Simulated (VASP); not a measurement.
**Hf: single point with r2SCAN**

Hf:

```xyz
3
Lattice="4.9727 0.0000 0.0000 -2.4864 4.3065 0.0000 0.0000 0.0000 3.0887" Properties=species:S:1:pos:R:3 pbc="T T T"
Hf    2.4864    1.4355    1.5443
Hf    0.0000    2.8710    1.5443
Hf    0.0000    0.0000    0.0000
```

This isn't the form of Hf at room conditions, which is hcp.

```yaml
Program: VASP 6.6.1
Task: single point
Functional: r2SCAN
Potentials_or_basis: VASP PAW PBE potentials, release 64 (Hf_pv)
Cutoff: 520 eV
k_mesh: 10 × 10 × 12
Occupations: gaussian, width 0.05 eV
Spin: no spin polarisation
```

```yaml
Pressure: -0.6 GPa
Band_gap_on_the_k_mesh: zero (bands 15 and 16 overlap by 0.84 eV)
```

Stress tensor (GPa, compression positive):
```
-0.59  0.00  0.00
 0.00 -0.59  0.00
 0.00  0.00 -0.50
```

Levels at points of the mesh, in eV from the Fermi level:
| k point | band 11 | band 12 | band 13 | band 14 | band 15 | band 16 | band 17 | band 18 | band 19 | band 20 |
| --- | --- | --- | --- | --- | --- | --- | --- | --- | --- | --- |
| (0.00, 0.00, 0.00) | -2.56 | -0.81 | -0.81 | -0.73 | -0.73 | -0.53 | 1.32 | 2.36 | 2.36 | 3.11 |
| (0.50, 0.00, 0.00) | -4.78 | -3.67 | -0.46 | -0.32 | -0.32 | 0.24 | 0.84 | 1.01 | 1.77 | 3.22 |
| (0.00, 0.00, 0.50) | -2.62 | -2.62 | -2.43 | -2.03 | -2.03 | 1.46 | 1.46 | 2.19 | 2.19 | 5.56 |
| (0.50, 0.00, 0.50) | -3.08 | -2.13 | -1.48 | -0.91 | -0.85 | 0.44 | 0.74 | 1.22 | 1.79 | 3.68 |

It took 5.1 min on 1 thread of AMD EPYC 9R45 96-Core Processor (Zen 5), with other jobs on the host, peak memory 0.24 GiB.

Caveat: the PAW data sets were made with another functional, which shifts forces and pressure a little; spin-orbit coupling is left out, which moves the levels of the heavy elements.
